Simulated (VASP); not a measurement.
# CoO (Fm-3m) in VASP: single point with PBE

Aim: the single point of CoO with PBE.

All numbers are computed with VASP 6.6.1; they aren't measurements. Logs are shortened: lines on timing, memory, paths and dates and some standing lists are left out, and cuts for length are marked.

## Step 1: The cell of the first run

The structure is cubic, space group Fm-3m (No. 225). Conventional cell: a = 4.260 Å, b = 4.260 Å, c = 4.260 Å, α = 90.00°, β = 90.00°, γ = 90.00°. Within 2.8 Å of Co (site symmetry m-3m) lie 6 O at 2.13 Å. O (site symmetry m-3m) has 6 Co at 2.13 Å within 2.8 Å.

## Step 2: Single point, PBE, non-collinear spin, typed start

INCAR

```
SYSTEM = CoO
PREC     = Accurate       ! precision mode
ENCUT    = 600            ! plane-wave cutoff, eV
EDIFF    = 1E-6           ! SCF threshold, eV
ISMEAR   = 0              ! smearing method
SIGMA    = 0.05           ! smearing width, eV
LREAL    = .FALSE.        ! projectors in reciprocal space
LASPH    = .TRUE.         ! aspherical terms in the spheres
NELM     = 200            ! most SCF steps
ALGO     = Normal         ! electronic algorithm
ISIF     = 2              ! what is computed and relaxed
LWAVE    = .FALSE.        ! write WAVECAR
LCHARG   = .TRUE.         ! write CHGCAR
LNONCOLLINEAR= .TRUE.         ! non-collinear magnetism
MAGMOM   = 0 0 2.35 0 0 2.35 0 0 0 0 0 0 ! initial moments
LORBIT   = 11             ! projections on sites
LMAXMIX  = 4              ! l up to which the mixer works
GGA      = PE             ! functional
LVHAR    = .TRUE.       
NBANDS   = 44             ! bands
GGA_COMPAT= .FALSE.
```

KPOINTS

```
Automatic mesh
0
G
  2 2 2
  0 0 0
```

POSCAR

```
CoO
1.0
    4.2600000000      2.1300000000      2.1300000000
    2.1300000000      4.2600000000      2.1300000000
    2.1300000000      2.1300000000      4.2600000000
Co O
2 2
Direct
    0.0000000000      0.0000000000      0.0000000000
    0.5000000000      0.5000000000      0.5000000000
    0.2500000000      0.2500000000      0.2500000000
    0.7500000000      0.7500000000      0.7500000000
```

Potentials or basis: VASP PAW PBE potentials, release 64 (Co, O).

Run with:

```console
cat potpaw_PBE.64/Co/POTCAR potpaw_PBE.64/O/POTCAR > POTCAR
mpirun -np 1 vasp_ncl > vasp.out
```

OUTCAR:

```text
SYSTEM = CoO
   PREC = Accurate
   ENCUT = 600
   EDIFF = 1E-6
   ISMEAR = 0
   LREAL = .FALSE.
   LASPH = .TRUE.
   NELM = 200
   ISIF = 2
   LNONCOLLINEAR = .TRUE.
   LORBIT = 11
   GGA = PE

 ion  position               nearest neighbor table
   1  0.000  0.000  0.000-   4 2.13   4 2.13   4 2.13   3 2.13   3 2.13   3 2.13   2 3.01   2 3.01
                             2 3.01   2 3.01   2 3.01   2 3.01
   2  0.500  0.500  0.500-   3 2.13   3 2.13   3 2.13   4 2.13   4 2.13   4 2.13   1 3.01   1 3.01
                             1 3.01   1 3.01   1 3.01   1 3.01
   3  0.250  0.250  0.250-   1 2.13   1 2.13   1 2.13   2 2.13   2 2.13   2 2.13
   4  0.750  0.750  0.750-   2 2.13   2 2.13   2 2.13   1 2.13   1 2.13   1 2.13

  LATTYP: Found a trigonal (rhomboedric) cell.
 ALAT       =     5.2174131521
 COS(alpha) =     0.8333333333

  Lattice vectors:

 A1 = (   4.2600000000,   2.1300000000,   2.1300000000)
 A2 = (   2.1300000000,   4.2600000000,   2.1300000000)
 A3 = (   2.1300000000,   2.1300000000,   4.2600000000)

Analysis of symmetry for initial positions (statically):
=====================================================================
 Subroutine PRICEL returns following result:

  LATTYP: Found a face centered cubic cell.
 ALAT       =     4.2600000000
[... 12 lines left out ...]
 Subroutine GETGRP returns: Found 12 space group operations
 (whereof 12 operations were pure point group operations)
 out of a pool of 12 trial point group operations.

The static configuration has the point symmetry D_3d.

Analysis of symmetry for dynamics (positions and initial velocities):
=====================================================================
 Subroutine PRICEL returns following result:

  LATTYP: Found a face centered cubic cell.
 ALAT       =     4.2600000000
[... 12 lines left out ...]
 Subroutine GETGRP returns: Found 12 space group operations
 (whereof 12 operations were pure point group operations)
 out of a pool of 12 trial point group operations.

The dynamic configuration has the point symmetry D_3d.

Analysis of structural, dynamic, and magnetic symmetry:
=====================================================================
 Subroutine PRICEL returns following result:

  LATTYP: Found a face centered cubic cell.
 ALAT       =     4.2600000000
[... 12 lines left out ...]
 Subroutine GETGRP returns: Found  2 space group operations
 (whereof  2 operations were pure point group operations)
 out of a pool of 12 trial point group operations.

The overall configuration has the point symmetry S_2 .

 Subroutine INISYM returns: Found  2 space group operations
 (whereof  2 operations are pure point group operations),
 and found     2 'primitive' translations

----------------------------------------------------------------------------------------

                                     Primitive cell

  volume of cell :      19.3272

  direct lattice vectors                    reciprocal lattice vectors
     0.000000000 -2.130000000  2.130000000     0.234741784 -0.234741784  0.234741784
    -2.130000000  0.000000000  2.130000000    -0.234741784  0.234741784  0.234741784
    -2.130000000 -2.130000000  0.000000000    -0.234741784 -0.234741784 -0.234741784

  length of vectors
     3.012274888  3.012274888  3.012274888     0.406584697  0.406584697  0.406584697

  position of ions in fractional coordinates (direct lattice)
     0.000000000  0.000000000  0.000000000
     0.500000000  0.500000000  0.500000000

  ion indices of the primitive-cell ions
   primitive index   ion index
                 1           1
                 2           3

----------------------------------------------------------------------------------------

 KPOINTS: Automatic mesh

Automatic generation of k-mesh.
 Grid dimensions read from file:
 generate k-points for:    2    2    2

 Generating k-lattice:

  Cartesian coordinates                     Fractional coordinates (reciprocal lattice)
     0.176056338 -0.058685446 -0.058685446     0.500000000 -0.000000000 -0.000000000
    -0.058685446  0.176056338 -0.058685446    -0.000000000  0.500000000 -0.000000000
    -0.058685446 -0.058685446  0.176056338     0.000000000  0.000000000  0.500000000

[... 24 lines left out ...]
   dimension x,y,z NGX =    42 NGY =   42 NGZ =   42
   dimension x,y,z NGXF=    84 NGYF=   84 NGZF=   84
   ions per type =               2   2
   NGX,Y,Z   is equivalent  to a cutoff of  13.38, 13.38, 13.38 a.u.
   NGXF,Y,Z  is equivalent  to a cutoff of  26.77, 26.77, 26.77 a.u.
 SYSTEM =  CoO
   PREC   = accura    normal or accurate (medium, high low for compatibility)
   ISTART =      0    job   : 0-new  1-cont  2-samecut
   ICHARG =      2    charge: 1-file 2-atom 10-const
   ISPIN  =      1    spin polarized calculation?
   LNONCOLLINEAR =      T non collinear calculations
   LSORBIT =      F    spin-orbit coupling
   LASPH  =      T    aspherical Exc in radial PAW
   ENCUT  =  600.0 eV  44.10 Ry    6.64 a.u.  10.42 10.42 10.42*2*pi/ulx,y,z
   NELM   =    200;   NELMIN=  2; NELMDL= -5     # of ELM steps
   EDIFF  = 0.1E-05   stopping-criterion for ELM
   LREAL  =      F    real-space projection
   EDIFFG = 0.1E-04   stopping-criterion for IOM
   NSW    =      0    number of steps for IOM
   IBRION =     -1    ionic relax: 0-MD 1-quasi-New 2-CG
   NFREE  =      0    steps in history (QN), initial steepest desc. (CG)
   ISIF   =      2    stress and relaxation
   ISYM   =      2    0-nonsym 1-usesym 2-fastsym
   POTIM  = 0.5000    time-step for ionic-motion
   TEBEG  =    0.0;   TEEND  =   0.0 temperature during run
   PSTRESS=    0.0 pullay stress
   NELECT =      30.0000    total number of electrons
   NUPDOWN=      -1.0000    fix difference up-down
   EMIN   =  10.00;   EMAX   =-10.00  energy-range for DOS
   EFERMI =   0.00;   METHOD = LEGACY
   ISMEAR =     0;   SIGMA  =   0.05  broadening in eV -4-tet -1-fermi 0-gaus
   EFERMI_NEDOS =   21; number of points for ismear=-14 and -15
   IALGO  =     38    algorithm
   IMIX   =      4    mixing-type and parameters
     AMIX     =   0.40;   BMIX     =  1.00
     AMIX_MAG =   1.60;   BMIX_MAG =  1.00
  volume/ion in A,a.u.               =       9.66        65.21
  Fermi-wavevector in a.u.,A,eV,Ry     =   1.504466  2.843028 30.795662  2.263417
  Thomas-Fermi vector in A             =   2.615442
   LORBIT       =     11    0 simple, 1 ext, 2 COOP (PROOUT), +10 PAW based schemes
   GGA     = PE    functional components
   LHFCALC =     F    Hartree Fock is set to
   AEXX    =    0.0000 exact exchange contribution
   IVDW    =     0    specifies the selected vdW correction
   LEPSILON=     F    determine dielectric tensor
   LRPA    =     F    only Hartree local field effects (RPA)
 Gauss-broadening in eV      SIGMA  =   0.05
  energy-cutoff  :      600.00
  volume of cell :       38.65
 maximum number of plane-waves:      2596
 NGX is ok and might be reduce to    42

 number of electron      29.9999999 magnetization       0.0003243      0.0024827      3.9995754

 number of electron      29.9999999 magnetization      -0.0000932      0.0022022      3.9996674

 Free energy of the ion-electron system (eV)
  ---------------------------------------------------
  ext. energy  EPLUGINS =         0.00000000
  ---------------------------------------------------
  free energy    TOTEN  =       -25.70126166 eV

  energy without entropy =      -25.69142606  energy(sigma->0) =      -25.69634386

 E-fermi :   8.1886     XC(G=0): -12.3839

 val. band max:        8.1636985855   @ k =   0.5000   0.0000   0.5000
 cond. band min:       8.2352089075   @ k =   0.5000   0.0000   0.0000
 fundamental gap:      0.0715103220
 Fermi energy:         8.1886054678

 k-point     1 :       0.0000    0.0000    0.0000
  band No.  band energies     occupation
      1     -12.3637      1.00000
      2     -12.1751      1.00000
      3     -11.1476      1.00000
      4     -10.9601      1.00000
      5      -0.2044      1.00000
      6       0.1311      1.00000
[... 349 lines left out ...]
     41      19.5672      0.00000
     42      19.5672      0.00000
 [bands above 42 left out]

------------------------ aborting loop because EDIFF is reached ----------------------------------------

  FORCE on cell =-STRESS in cart. coord.  units (eV):
  Direction    XX          YY          ZZ          XY          YZ          ZX
  --------------------------------------------------------------------------------------
  -------------------------------------------------------------------------------------
  Total       -2.5775306     -2.5980534     -2.5781097     -0.5780425     -0.5779492     -0.5826704
  in kB     -106.8355063   -107.6861510   -106.8595099    -23.9591578    -23.9552919    -24.1509770
  external PRESSURE =    -107.1270557 kB  Pullay stress =       0.0000000 kB

 VOLUME and BASIS-vectors are now :
 -----------------------------------------------------------------------------
  energy-cutoff  :      600.00
  volume of cell :       38.65
      direct lattice vectors                 reciprocal lattice vectors
     4.260000000  2.130000000  2.130000000     0.352112676 -0.117370892 -0.117370892
     2.130000000  4.260000000  2.130000000    -0.117370892  0.352112676 -0.117370892
     2.130000000  2.130000000  4.260000000    -0.117370892 -0.117370892  0.352112676

 POSITION                                       TOTAL-FORCE (eV/Angst)
 -----------------------------------------------------------------------------------
      0.00000      0.00000      0.00000         0.000000      0.000000     -0.000000
      4.26000      4.26000      4.26000         0.000000     -0.000000      0.000000
      2.13000      2.13000      2.13000        -0.000000     -0.000000      0.000000
      6.39000      6.39000      6.39000        -0.000000      0.000000     -0.000000
 -----------------------------------------------------------------------------------
    total drift:                                0.000000      0.000000      0.000000

  FREE ENERGIE OF THE ION-ELECTRON SYSTEM (eV)
  ---------------------------------------------------
  free  energy   TOTEN  =       -25.7012616562 eV

  energy  without entropy=      -25.6914260616  energy(sigma->0) =      -25.69634386

 total charge

# of ion       s       p       d       tot
------------------------------------------
    1        0.259   0.340   7.260   7.860
    2        0.259   0.340   7.260   7.860
    3        1.546   3.407   0.000   4.952
    4        1.546   3.407   0.000   4.952
--------------------------------------------------
tot          3.609   7.494  14.520  25.623

 magnetization (x)

# of ion       s       p       d       tot
------------------------------------------
    1        0.000   0.000   0.000   0.000
    2        0.000   0.000   0.000   0.000
    3       -0.000  -0.000   0.000  -0.000
    4       -0.000  -0.000   0.000  -0.000
--------------------------------------------------
tot          0.000  -0.000   0.000  -0.000

 magnetization (y)

# of ion       s       p       d       tot
------------------------------------------
    1        0.000   0.000   0.001   0.001
    2        0.000   0.000   0.001   0.001
    3       -0.000  -0.000   0.000  -0.000
    4       -0.000  -0.000   0.000  -0.000
--------------------------------------------------
tot          0.000  -0.000   0.002   0.002

 magnetization (z)

# of ion       s       p       d       tot
------------------------------------------
    1        0.007   0.017   1.855   1.880
    2        0.007   0.017   1.855   1.880
    3        0.019   0.080   0.000   0.100
    4        0.019   0.080   0.000   0.100
--------------------------------------------------
tot          0.054   0.195   3.710   3.959
```

Run time: 3.4 min. Hardware: 1 thread of Intel Xeon (Emerald Rapids), shared host; peak memory 0.54 GiB.

Results:

| Item | Value |
| --- | --- |
| Free energy | -25.7013 eV |
| Pressure | -10.7 GPa |
| Band gap on the k mesh | zero (bands 30 and 31 overlap by 0.64 eV) |
| Net moment | 4.00 μB per cell |
| Valence electrons inside the program's atomic spheres | Co 7.86; O 4.95 |

Levels at points of the mesh, in eV from the Fermi level:
```tsv
k point	band 26	band 27	band 28	band 29	band 30	band 31	band 32	band 33	band 34	band 35
(0.00, 0.00, 0.00)	-1.37	-1.10	-0.45	-0.45	-0.25	-0.24	0.10	0.26	0.26	0.79
(0.50, 0.00, 0.00)	-1.03	-0.84	-0.84	-0.21	-0.21	0.05	0.05	1.18	1.18	1.22
(0.00, 0.50, 0.00)	-1.03	-0.84	-0.84	-0.21	-0.21	0.05	0.05	1.18	1.18	1.22
(0.00, 0.00, 0.50)	-1.03	-0.84	-0.84	-0.21	-0.21	0.05	0.05	1.18	1.18	1.22
(0.50, 0.50, 0.00)	-0.33	-0.26	-0.19	-0.03	0.06	0.26	0.27	0.30	0.65	2.21
(0.50, 0.00, 0.50)	-0.33	-0.26	-0.19	-0.02	0.06	0.26	0.28	0.30	0.65	2.21
(0.00, 0.50, 0.50)	-0.33	-0.26	-0.19	-0.03	0.06	0.26	0.27	0.30	0.65	2.21
(0.50, 0.50, 0.50)	-0.92	-0.82	-0.82	-0.81	-0.81	-0.58	-0.58	1.18	1.18	1.18
```

Moments on the atoms (μB; x, y, z):
```
Co  0.00 0.00 1.88
Co  0.00 0.00 1.88
O   0.00 0.00 0.10
O   0.00 0.00 0.10
```

Caveat: the k points lie up to 1.22 Å⁻¹ apart, too coarse for converged energies and pressures of a metal; semilocal functionals often make such compounds metallic where correlation or magnetic order opens a gap, which also shifts bond lengths.

The gap in the log of VASP goes by the Fermi energy; the results here count the filled bands.